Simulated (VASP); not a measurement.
# EuO (Fm-3m) in VASP: notebook

Runs on EuO. Level: PBEsol+U. Tasks: single point.

All numbers are computed with VASP 6.6.1; they aren't measurements. Logs are shortened: lines on timing, memory, paths and dates and some standing lists are left out, and cuts for length are marked.

## Step 1: The cell of the first run

The structure is cubic, space group Fm-3m (No. 225). Conventional cell: a = 5.144 Å, b = 5.144 Å, c = 5.144 Å, α = 90.00°, β = 90.00°, γ = 90.00°. Within 3.4 Å of Eu (site symmetry m-3m) lie 6 O at 2.57 Å. Within 3.4 Å of O (site symmetry m-3m) lie 6 Eu at 2.57 Å.

## Step 2: Single point, PBEsol+U, collinear spin, ferromagnetic start

Contents of INCAR:

```
SYSTEM = EuO
  ALGO = Normal
  EDIFF = 1E-6
  ENCUT = 600
  GGA = PS
  GGA_COMPAT = .False.
  ISIF = 2
  ISMEAR = 1
  ISPIN = 2
  LASPH = .True.
  LCHARG = .False.
  LDAU = .True.
  LDAUJ = 0 0
  LDAUL = 3 -1
  LDAUPRINT = 1
  LDAUTYPE = 2
  LDAUU = 2 0
  LMAXMIX = 6
  LORBIT = 11
  LREAL = .False.
  LWAVE = .False.
  MAGMOM = 7 0
  NBANDS = 22
  NELM = 200
  PREC = Accurate
  SIGMA = 0.05
```

Contents of KPOINTS:

```
k-points
0
Gamma
  7 7 7
  0 0 0
```

Contents of POSCAR:

```
EuO
1.0
    0.0000000000      2.5719500000      2.5719500000
    2.5719500000      0.0000000000      2.5719500000
    2.5719500000      2.5719500000      0.0000000000
Eu O
1 1
Direct
    0.0000000000      0.0000000000      0.0000000000
    0.5000000000      0.5000000000      0.5000000000
```

Potentials or basis: VASP PAW PBE potentials, release 64 (Eu, O).

Launch:

```bash
$ cat potpaw_PBE.64/Eu/POTCAR potpaw_PBE.64/O/POTCAR > POTCAR
$ mpirun -np 1 vasp_std > vasp.out
```

OUTCAR:

```text
SYSTEM = EuO
   EDIFF = 1E-6
   ENCUT = 600
   GGA = PS
   ISIF = 2
   ISMEAR = 1
   ISPIN = 2
   LASPH = .True.
   LORBIT = 11
   LREAL = .False.
   NELM = 200
   PREC = Accurate

 ion  position               nearest neighbor table
   1  0.000  0.000  0.000-   2 2.57   2 2.57   2 2.57   2 2.57   2 2.57   2 2.57
   2  0.500  0.500  0.500-   1 2.57   1 2.57   1 2.57   1 2.57   1 2.57   1 2.57

  LATTYP: Found a face centered cubic cell.
 ALAT       =     5.1439000000

  Lattice vectors:

 A1 = (   0.0000000000,   2.5719500000,   2.5719500000)
 A2 = (   2.5719500000,   0.0000000000,   2.5719500000)
 A3 = (   2.5719500000,   2.5719500000,   0.0000000000)

Analysis of symmetry for initial positions (statically):
=====================================================================
 Subroutine PRICEL returns:
 Original cell was already a primitive cell.

 Routine SETGRP: Setting up the symmetry group for a
 face centered cubic supercell.

 Subroutine GETGRP returns: Found 48 space group operations
 (whereof 48 operations were pure point group operations)
 out of a pool of 48 trial point group operations.

The static configuration has the point symmetry O_h .

Analysis of symmetry for dynamics (positions and initial velocities):
=====================================================================
 Subroutine PRICEL returns:
 Original cell was already a primitive cell.

 Routine SETGRP: Setting up the symmetry group for a
 face centered cubic supercell.

 Subroutine GETGRP returns: Found 48 space group operations
 (whereof 48 operations were pure point group operations)
 out of a pool of 48 trial point group operations.

The dynamic configuration has the point symmetry O_h .

Analysis of structural, dynamic, and magnetic symmetry:
=====================================================================
 Subroutine PRICEL returns:
 Original cell was already a primitive cell.

 Routine SETGRP: Setting up the symmetry group for a
 face centered cubic supercell.

 Subroutine GETGRP returns: Found 48 space group operations
 (whereof 48 operations were pure point group operations)
 out of a pool of 48 trial point group operations.

The overall configuration has the point symmetry O_h .

 Subroutine INISYM returns: Found 48 space group operations
 (whereof 48 operations are pure point group operations),
 and found     1 'primitive' translations

----------------------------------------------------------------------------------------

                                     Primitive cell

  volume of cell :      34.0265

  direct lattice vectors                    reciprocal lattice vectors
     0.000000000  2.571950000  2.571950000    -0.194405023  0.194405023  0.194405023
     2.571950000  0.000000000  2.571950000     0.194405023 -0.194405023  0.194405023
     2.571950000  2.571950000  0.000000000     0.194405023  0.194405023 -0.194405023

  length of vectors
     3.637286572  3.637286572  3.637286572     0.336719378  0.336719378  0.336719378
[... 121 lines left out ...]
 onsite density matrix

spin component  1

  0.9521  0.0000 -0.0096  0.0000  0.0000 -0.0000  0.0000
  0.0000  0.9387 -0.0000 -0.0000 -0.0000  0.0000 -0.0000
 -0.0096 -0.0000  0.9571  0.0000  0.0000 -0.0000 -0.0000
  0.0000 -0.0000  0.0000  0.9446 -0.0000 -0.0000 -0.0000
  0.0000 -0.0000  0.0000 -0.0000  0.9571 -0.0000  0.0096
 -0.0000  0.0000 -0.0000 -0.0000 -0.0000  0.9646  0.0000
  0.0000 -0.0000 -0.0000 -0.0000  0.0096  0.0000  0.9521

spin component  2

  0.0042 -0.0000  0.0020  0.0000  0.0000  0.0000  0.0000
 -0.0000  0.0000  0.0000  0.0000  0.0000  0.0000 -0.0000
  0.0020  0.0000  0.0032 -0.0000  0.0000  0.0000  0.0000
  0.0000  0.0000 -0.0000  0.0058  0.0000 -0.0000 -0.0000
  0.0000  0.0000  0.0000  0.0000  0.0032 -0.0000 -0.0020
  0.0000  0.0000  0.0000 -0.0000 -0.0000  0.0016 -0.0000
  0.0000 -0.0000  0.0000 -0.0000 -0.0020 -0.0000  0.0042

 occupancies and eigenvectors

  o =  0.0000  v =  0.0000  0.0000  0.0000  0.0000  0.0000  0.0000  0.0000  0.0000  1.0000 -0.0000 -0.0000  0.0000 -0.0000  0.0000      0.0000  0.0000  0.0000  0.0000  0.0000  0.0000  0.0000  0.0000  0.0000  0.0000  0.0000  0.0000  0.0000  0.0000
  o =  0.0016  v =  0.0000  0.0000  0.0000  0.0000  0.0000  0.0000  0.0000  0.0045 -0.0000 -0.0058  0.0000  0.7905  0.0046  0.6123      0.0000  0.0000  0.0000  0.0000  0.0000  0.0000  0.0000  0.0000  0.0000  0.0000  0.0000  0.0000  0.0000  0.0000
  o =  0.0016  v =  0.0000  0.0000  0.0000  0.0000  0.0000  0.0000  0.0000 -0.0331 -0.0000  0.0428 -0.0000  0.0039 -0.9985  0.0030      0.0000  0.0000  0.0000  0.0000  0.0000  0.0000  0.0000  0.0000  0.0000  0.0000  0.0000  0.0000  0.0000  0.0000
  o =  0.0016  v =  0.0000  0.0000  0.0000  0.0000  0.0000  0.0000  0.0000 -0.6115  0.0000  0.7894  0.0000  0.0056  0.0541  0.0044      0.0000  0.0000  0.0000  0.0000  0.0000  0.0000  0.0000  0.0000  0.0000  0.0000  0.0000  0.0000  0.0000  0.0000
  o =  0.0058  v =  0.0000  0.0000  0.0000  0.0000  0.0000  0.0000  0.0000  0.0010 -0.0000  0.0008 -1.0000  0.0008  0.0000 -0.0011      0.0000  0.0000  0.0000  0.0000  0.0000  0.0000  0.0000  0.0000  0.0000  0.0000  0.0000  0.0000  0.0000  0.0000
  o =  0.0058  v =  0.0000  0.0000  0.0000  0.0000  0.0000  0.0000  0.0000  0.0205 -0.0000  0.0159 -0.0013 -0.6122 -0.0000  0.7903      0.0000  0.0000  0.0000  0.0000  0.0000  0.0000  0.0000  0.0000  0.0000  0.0000  0.0000  0.0000  0.0000  0.0000
  o =  0.0058  v =  0.0000  0.0000  0.0000  0.0000  0.0000  0.0000  0.0000 -0.7903 -0.0000 -0.6122 -0.0013 -0.0159 -0.0000  0.0205      0.0000  0.0000  0.0000  0.0000  0.0000  0.0000  0.0000  0.0000  0.0000  0.0000  0.0000  0.0000  0.0000  0.0000
  o =  0.9387  v =  0.0000 -1.0000  0.0000 -0.0000  0.0000 -0.0000 -0.0000  0.0000  0.0000  0.0000  0.0000  0.0000  0.0000  0.0000      0.0000  0.0000  0.0000  0.0000  0.0000  0.0000  0.0000  0.0000  0.0000  0.0000  0.0000  0.0000  0.0000  0.0000
  o =  0.9446  v =  0.0000 -0.0000  0.0000  0.9988 -0.0302  0.0000  0.0389  0.0000  0.0000  0.0000  0.0000  0.0000  0.0000  0.0000      0.0000  0.0000  0.0000  0.0000  0.0000  0.0000  0.0000  0.0000  0.0000  0.0000  0.0000  0.0000  0.0000  0.0000
  o =  0.9446  v = -0.7906  0.0000 -0.6124  0.0000  0.0000 -0.0000  0.0000  0.0000  0.0000  0.0000  0.0000  0.0000  0.0000  0.0000      0.0000  0.0000  0.0000  0.0000  0.0000  0.0000  0.0000  0.0000  0.0000  0.0000  0.0000  0.0000  0.0000  0.0000
  o =  0.9446  v =  0.0000 -0.0000 -0.0000 -0.0493 -0.6116  0.0000  0.7896  0.0000  0.0000  0.0000  0.0000  0.0000  0.0000  0.0000      0.0000  0.0000  0.0000  0.0000  0.0000  0.0000  0.0000  0.0000  0.0000  0.0000  0.0000  0.0000  0.0000  0.0000
  o =  0.9646  v =  0.0000  0.0000  0.0000  0.0000  0.0378 -0.9989  0.0293  0.0000  0.0000  0.0000  0.0000  0.0000  0.0000  0.0000      0.0000  0.0000  0.0000  0.0000  0.0000  0.0000  0.0000  0.0000  0.0000  0.0000  0.0000  0.0000  0.0000  0.0000
  o =  0.9646  v = -0.6124  0.0000  0.7906 -0.0000 -0.0000  0.0000 -0.0000  0.0000  0.0000  0.0000  0.0000  0.0000  0.0000  0.0000      0.0000  0.0000  0.0000  0.0000  0.0000  0.0000  0.0000  0.0000  0.0000  0.0000  0.0000  0.0000  0.0000  0.0000
  o =  0.9646  v =  0.0000  0.0000  0.0000  0.0000  0.7897  0.0479  0.6117  0.0000  0.0000  0.0000  0.0000  0.0000  0.0000  0.0000      0.0000  0.0000  0.0000  0.0000  0.0000  0.0000  0.0000  0.0000  0.0000  0.0000  0.0000  0.0000  0.0000  0.0000

 number of electron      22.9999999 magnetization       7.0006917

 Free energy of the ion-electron system (eV)
  ---------------------------------------------------
  ext. energy  EPLUGINS =         0.00000000
  ---------------------------------------------------
  free energy    TOTEN  =       -22.30185338 eV

  energy without entropy =      -22.30202773  energy(sigma->0) =      -22.30191150

 E-fermi :   4.2396     XC(G=0): -11.0738

 val. band max:        4.2344644809   @ k =   0.1429   0.1429   0.0000
 cond. band min:       4.3150544333   @ k =   0.0000   0.0000   0.0000
 fundamental gap:      0.0805899524
 Fermi energy:         4.2395968213

 spin component 1

 k-point     1 :       0.0000    0.0000    0.0000
  band No.  band energies     occupation
      1     -36.6713      1.00000
      2     -15.1294      1.00000
      3     -15.1294      1.00000
      4     -15.1294      1.00000
      5     -14.0974      1.00000
      6       0.6144      1.00000
[... 489 lines left out ...]
     21      13.0729      0.00000
     22      15.2146      0.00000
 Fermi energy:         4.2395968213

 spin component 2

 k-point     1 :       0.0000    0.0000    0.0000
  band No.  band energies     occupation
      1     -33.6210      1.00000
      2     -14.1865      1.00000
      3     -12.8109      1.00000
      4     -12.8109      1.00000
      5     -12.8109      1.00000
      6       0.7691      1.00000
[... 489 lines left out ...]
     21      14.3981      0.00000
     22      16.7333      0.00000

------------------------ aborting loop because EDIFF is reached ----------------------------------------

  FORCE on cell =-STRESS in cart. coord.  units (eV):
  Direction    XX          YY          ZZ          XY          YZ          ZX
  --------------------------------------------------------------------------------------
  -------------------------------------------------------------------------------------
  Total       -1.5721984     -1.5721984     -1.5721984     -0.0000000     -0.0000000      0.0000000
  in kB      -74.0287435    -74.0287435    -74.0287435     -0.0000000     -0.0000000      0.0000000
  external PRESSURE =     -74.0287435 kB  Pullay stress =       0.0000000 kB

 VOLUME and BASIS-vectors are now :
 -----------------------------------------------------------------------------
  energy-cutoff  :      600.00
  volume of cell :       34.03
      direct lattice vectors                 reciprocal lattice vectors
     0.000000000  2.571950000  2.571950000    -0.194405023  0.194405023  0.194405023
     2.571950000  0.000000000  2.571950000     0.194405023 -0.194405023  0.194405023
     2.571950000  2.571950000  0.000000000     0.194405023  0.194405023 -0.194405023

 POSITION                                       TOTAL-FORCE (eV/Angst)
 -----------------------------------------------------------------------------------
      0.00000      0.00000      0.00000        -0.000000      0.000000      0.000000
      2.57195      2.57195      2.57195         0.000000     -0.000000     -0.000000
 -----------------------------------------------------------------------------------
    total drift:                                0.000000      0.000000      0.000000

  FREE ENERGIE OF THE ION-ELECTRON SYSTEM (eV)
  ---------------------------------------------------
  free  energy   TOTEN  =       -22.3018533842 eV

  energy  without entropy=      -22.3020277250  energy(sigma->0) =      -22.30191150

 total charge

# of ion       s       p       d       f       tot
--------------------------------------------------
    1        2.027   5.744   0.361   6.680  14.812
    2        1.546   3.375   0.000   0.000   4.922
--------------------------------------------------
tot          3.574   9.119   0.361   6.680  19.734

 magnetization (x)

# of ion       s       p       d       f       tot
--------------------------------------------------
    1       -0.010  -0.096   0.123   6.637   6.654
    2       -0.005  -0.101   0.000   0.000  -0.106
--------------------------------------------------
tot         -0.015  -0.197   0.123   6.637   6.548
```

Wall time 99 s (1 thread of Intel Xeon Platinum 8175M at 2.50GHz (Skylake/Cascade Lake), shared host); peak memory 0.22 GiB.

Results:

```yaml
Free_energy: -22.3019 eV
Pressure: -7.4 GPa
Band_gap_on_the_k_mesh: zero (filled and empty bands overlap)
Net_moment: 7.00 μB per cell
Site_moments: Eu +6.65; O -0.11 μB
Valence_electrons_inside_the_program's_atomic_spheres: Eu 14.81; O 4.92
```

Eigenvalues of the final occupation matrices:
| site | spin | trace | eigenvalues |
| --- | --- | --- | --- |
| site 1 f | 1 | 6.67 | 0.94 0.94 0.94 0.94 0.96 0.96 0.96 |
| site 1 f | 2 | 0.02 | 0.00 0.00 0.00 0.00 0.01 0.01 0.01 |

Caveat: the PAW data sets were made with another functional, which shifts forces and pressure a little; spin-orbit coupling is left out, which moves the levels of the heavy elements; a cell with one magnetic atom can't hold antiferromagnetic order, which such compounds often take. The state reached can hang on the start; a lower one may exist.

## Step 3: Single point, PBEsol+U, collinear spin, ferromagnetic start

Changes to INCAR since step 2:

```diff
@@ -16,3 +16,3 @@
   LDAUTYPE = 2
-  LDAUU = 2 0
+  LDAUU = 4 0
   LMAXMIX = 6
```

KPOINTS is that of step 2.

POSCAR is that of step 2.

Potentials or basis: VASP PAW PBE potentials, release 64 (Eu, O).

Launch:

```bash
$ cat potpaw_PBE.64/Eu/POTCAR potpaw_PBE.64/O/POTCAR > POTCAR
$ mpirun -np 1 vasp_std > vasp.out
```

Wall time 96 s (1 thread of Intel Xeon Platinum 8175M at 2.50GHz (Skylake/Cascade Lake), shared host); peak memory 0.21 GiB.

Results (log left out):

```yaml
Free_energy: -21.9960 eV
Pressure: -5.5 GPa
Band_gap_on_the_k_mesh: zero (filled and empty bands overlap)
Net_moment: 7.00 μB per cell
Site_moments: Eu +6.70; O -0.10 μB
Valence_electrons_inside_the_program's_atomic_spheres: Eu 14.86; O 4.93
```

Levels at points of the mesh, in eV from the Fermi level:
Spin up:
```
           k point  band 12  band 13  band 14  band 15  band 16  band 17  band 18  band 19
(0.00, 0.00, 0.00)    -0.36     0.08     0.08     0.08     0.28     2.39     2.39     2.39
```
Spin down:
| k point | band 5 | band 6 | band 7 | band 8 | band 9 | band 10 | band 11 | band 12 |
| --- | --- | --- | --- | --- | --- | --- | --- | --- |
| (0.00, 0.00, 0.00) | -16.46 | -3.06 | -3.06 | -3.06 | 1.19 | 3.42 | 3.42 | 3.42 |

Eigenvalues of the final occupation matrices:
```tsv
site	spin	trace	eigenvalues
site 1 f	1	6.73	0.95 0.96 0.96 0.96 0.97 0.97 0.97
site 1 f	2	0.02	0.00 0.00 0.00 0.00 0.01 0.01 0.01
```

Caveat: the PAW data sets were made with another functional, which shifts forces and pressure a little; spin-orbit coupling is left out, which moves the levels of the heavy elements; a cell with one magnetic atom can't hold antiferromagnetic order, which such compounds often take. The state reached can hang on the start; a lower one may exist.

## Step 4: Single point, PBEsol+U, collinear spin, ferromagnetic start

Contents of INCAR:

```
ALGO = Normal ; EDIFF = 1E-6
ENCUT = 600 ; GGA = PS
GGA_COMPAT = False ; ISIF = 2
ISMEAR = 1 ; ISPIN = 2
LASPH = True ; LCHARG = True
LDAU = True ; LDAUJ = 0 0
LDAUL = 3 -1 ; LDAUPRINT = 1
LDAUTYPE = 2 ; LDAUU = 6 0
LELF = True ; LMAXMIX = 6
LORBIT = 11 ; LREAL = False
LVHAR = True ; LWAVE = False
MAGMOM = 7 0 ; NBANDS = 22
NELM = 200 ; PREC = Accurate
SIGMA = 0.05
```

Contents of KPOINTS:

```
k-points
0
Gamma
  7 7 7
```

POSCAR is that of step 3.

Launch:

```bash
$ cat potpaw_PBE.64/Eu/POTCAR potpaw_PBE.64/O/POTCAR > POTCAR
$ mpirun -np 1 vasp_std > vasp.out
```

Run time: 1.7 min. Hardware: 1 thread of Intel Xeon Platinum 8175M at 2.50GHz (Skylake/Cascade Lake), shared host; peak memory 0.22 GiB.

The run converged. Its results:

```
Free energy                                           : -21.7504 eV
Pressure                                              : -3.7 GPa
Net moment                                            : 7.00 μB per cell
Site moments                                          : Eu +6.73; O -0.10 μB
Valence electrons inside the program's atomic spheres : Eu 14.91; O 4.93
```

Levels at points of the mesh, in eV from the Fermi level:
Spin up:
| k point | band 11 | band 12 | band 13 | band 14 | band 15 | band 16 | band 17 | band 18 | band 19 | band 20 |
| --- | --- | --- | --- | --- | --- | --- | --- | --- | --- | --- |
| (0.00, 0.00, 0.00) | -0.50 | -0.50 | 0.01 | 0.01 | 0.01 | 0.73 | 2.84 | 2.84 | 2.84 | 5.10 |
Spin down:
```csv
k point,band 4,band 5,band 6,band 7,band 8,band 9,band 10,band 11,band 12,band 13
"(0.00, 0.00, 0.00)",-15.90,-15.90,-2.64,-2.64,-2.64,1.54,3.81,3.81,3.81,6.18
```

Eigenvalues of the final occupation matrices:
```csv
site,spin,trace,eigenvalues
site 1 f,1,6.80,0.96 0.97 0.97 0.97 0.97 0.97 0.97
site 1 f,2,0.02,0.00 0.00 0.00 0.00 0.00 0.00 0.00
```

Caveat: the PAW data sets were made with another functional, which shifts forces and pressure a little; spin-orbit coupling is left out, which moves the levels of the heavy elements; a cell with one magnetic atom can't hold antiferromagnetic order, which such compounds often take. The state reached can hang on the start; a lower one may exist.

## Step 5: Overview

| U | gap on the mesh (eV) | pressure (GPa) | moment (μB) |
| --- | --- | --- | --- |
| Eu f U = 2.0 eV | none | -7.4 | 7.00 |
| Eu f U = 4.0 eV | none | -5.5 | 7.00 |
| Eu f U = 6.0 eV | - | -3.7 | 7.00 |

Alike in all rows: task single point; level PBEsol+U; potentials or basis VASP PAW PBE potentials, release 64 (Eu, O); spin collinear, ferromagnetic start; cell as given; k mesh 7 × 7 × 7; cutoff (eV) 600; smearing methfessel-paxton 0.05 eV.

Caveats: the PAW data sets were made with another functional, which shifts forces and pressure a little; spin-orbit coupling is left out, which moves the levels of the heavy elements; a cell with one magnetic atom can't hold antiferromagnetic order, which such compounds often take.

Absolute energies hang on the potentials; compare differences alone.
